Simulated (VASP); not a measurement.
Wanted: the native input for a VASP 6.6.1 run.

```yaml
Task: relaxation of cell and atoms
Functional: PBE
Potentials_or_basis: VASP PAW PBE potentials, release 64 (Cs_sv, Li_sv)
Cutoff: 600 eV
k_mesh: 6 × 6 × 6
Occupations: gaussian, width 0.1 eV
Spin: no spin polarisation
Dipole_correction: no
Further_INCAR_settings: ALGO = Normal; EDIFF = 1e-06; IBRION = 2; EDIFFG = -0.01; NSW = 100; ISIF = 3
```

The structure of Cs3Li2 lies in POSCAR:

```
Cs3Li2
1.0
    7.2338737297      0.0000000000      0.0000000000
    0.0000000000      7.2338737297      0.0000000000
    0.0000000000      0.0000000000      7.2338737297
Cs Li
3 2
Direct
    0.0000000000      0.5000000000      0.5000000000
    0.5000000000      0.0000000000      0.5000000000
    0.5000000000      0.5000000000      0.0000000000
    0.5000000000      0.5000000000      0.5000000000
    0.0000000000      0.0000000000      0.0000000000
```

The cell was generated, and may not be a known phase.

The input as run:

INCAR

```
PREC = Accurate
ENCUT = 600
EDIFF = 1E-6
ISMEAR = 0
SIGMA = 0.1
LREAL = False
LASPH = True
NELM = 100
ALGO = Normal
ISIF = 3
LWAVE = False
LCHARG = False
GGA = PE
IBRION = 2
NSW = 100
EDIFFG = -0.01
```

KPOINTS

```
Automatic mesh
0
Gamma
  6 6 6
```

Potentials or basis: VASP PAW PBE potentials, release 64 (Cs_sv, Li_sv).

Launch:

```sh
$ cat potpaw_PBE.64/Cs_sv/POTCAR potpaw_PBE.64/Li_sv/POTCAR > POTCAR
$ mpirun -np 1 vasp_std > vasp.out
```

Results of the run:

The relaxed volume is 86.19 Å³/atom. The relaxed cell is a = 7.553 Å, b = 7.553 Å, c = 7.553 Å, α = 90.00°, β = 90.00°, γ = 90.00° and the space group after relaxing (to 0.1 Å) is Pm-3m (No. 221). The energy gained by relaxing is 10.8 meV/atom, the ionic steps are 4 and the pressure after relaxing is 0.0 GPa. The band gap on the k mesh is zero (an odd number of electrons rules out a gap without spin polarisation).

Caveat: the cutoff is under 1.25 times the usual one of these potentials, so pressure, stress and relaxed cells hold a basis-set (Pulay) error; spin-orbit coupling is left out, which moves the levels of the heavy elements.

It took 4.6 min on 1 thread of Intel(R) Xeon(R) 6975P-C (Granite Rapids), with other jobs on the host, peak memory 0.62 GiB.
